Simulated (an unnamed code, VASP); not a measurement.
# Mg7O in VASP and in the unnamed code

Contents of INCAR:

```
SYSTEM = Mg7O
PREC = Accurate
ENCUT = 600
EDIFF = 1E-6
ISMEAR = 0
SIGMA = 0.1
LREAL = .FALSE.
LASPH = .TRUE.
NELM = 80
ALGO = Normal
ISIF = 3
LWAVE = .FALSE.
LCHARG = .FALSE.
GGA = PE
IBRION = 2
NSW = 90
EDIFFG = -0.04
```

File KPOINTS:

```
Automatic mesh
0
G
  6 6 4
  0 0 0
```

The input POSCAR:

```
Mg7O
1.0
    4.6996220800      0.0000000000      0.0000000000
   -2.3498110400      4.0699921100      0.0000000000
    0.0000000000      0.0000000000      6.5309487900
Mg O
7 1
Direct
    0.5000000000      0.0000000000      0.7803368200
    0.0000000000      0.5000000000      0.7803368200
    0.5000000000      0.5000000000      0.7803368200
    0.0000000000      0.5000000000      0.2196631800
    0.5000000000      0.0000000000      0.2196631800
    0.5000000000      0.5000000000      0.2196631800
    0.0000000000      0.0000000000      0.5000000000
    0.0000000000      0.0000000000      0.0000000000
```

Input for the unnamed code:

```yaml
crystal:
  lattice:
    - [4.69962208, 0.0, 0.0]
    - [-2.34981104, 4.06999211, 0.0]
    - [0.0, 0.0, 6.53094879]
  atoms:
    - { symbol: Mg, position: [0.5, 0.0, 0.78033682] }
    - { symbol: Mg, position: [0.0, 0.5, 0.78033682] }
    - { symbol: Mg, position: [0.5, 0.5, 0.78033682] }
    - { symbol: Mg, position: [0.0, 0.5, 0.21966318] }
    - { symbol: Mg, position: [0.5, 0.0, 0.21966318] }
    - { symbol: Mg, position: [0.5, 0.5, 0.21966318] }
    - { symbol: Mg, position: [0.0, 0.0, 0.5] }
    - { symbol: O, position: [0.0, 0.0, 0.0] }
basis:
  ecutwfc: 420
kpoints:
  mp_grid: { grid: [6, 6, 4] }
hamiltonian:
  xc: pbe
scf:
  occupations: { method: gaussian, width: 0.1 }
  lower_state_search: "off"
output:
  forces: true
  stress: true
  eigenvalues: true
relax:
  adjacent_minimum: "off"
  f_tol: 0.04
  max_steps: 70
  cell: { stress_tol: 0.4 }
```

Alike in both runs: task relaxation of cell and atoms; functional PBE; k mesh 6 × 6 × 4; occupations gaussian, width 0.1 eV; no spin polarisation.

|  | VASP | unnamed code |
| --- | --- | --- |
| version | VASP 6.6.1 | unnamed code |
| potentials or method | VASP PAW PBE potentials, release 64 (Mg, O), cutoff 600 eV | scalar-relativistic, plane waves, PAW |
| valence electrons in the cell | 20 | 76 |

```csv
,VASP,unnamed code,unnamed code less VASP
"gap on the k mesh at the Fermi level, each at its own relaxed structure (eV)",none,none,-
relaxed volume (Å³/atom),20.90,21.20,+0.293
relaxed cell length with the largest relative difference (Å),5.724,5.751,+0.0271
```

A gap of «none» marks a metal or a gap that the smearing closes. VASP's potentials hold 20 valence electrons a cell and the unnamed code's 76, so a difference there can come from the potentials and not from the codes.

Noted on VASP's run: the volume moved by over 15 %.

Cost of the runs:

|  | VASP | unnamed code |
| --- | --- | --- |
| wall time | not given | 75 s |
| run on | 1 core | 1 thread |
| processor | Intel Xeon 6975P-C (Granite Rapids) | Arm Neoverse V2 |
| launch command | `mpirun -np 1 vasp_std > vasp.out` | `dft run input.yaml --threads 1 --pin off --max-ram 2560MiB --backend cpu --events-out ev --progress --plain --runs-dir out` |

Each time is that of a single run on a host shared with other jobs, which can slow it. The unnamed code's time covers its whole relaxation, of 10 steps. The unnamed code was a development build.
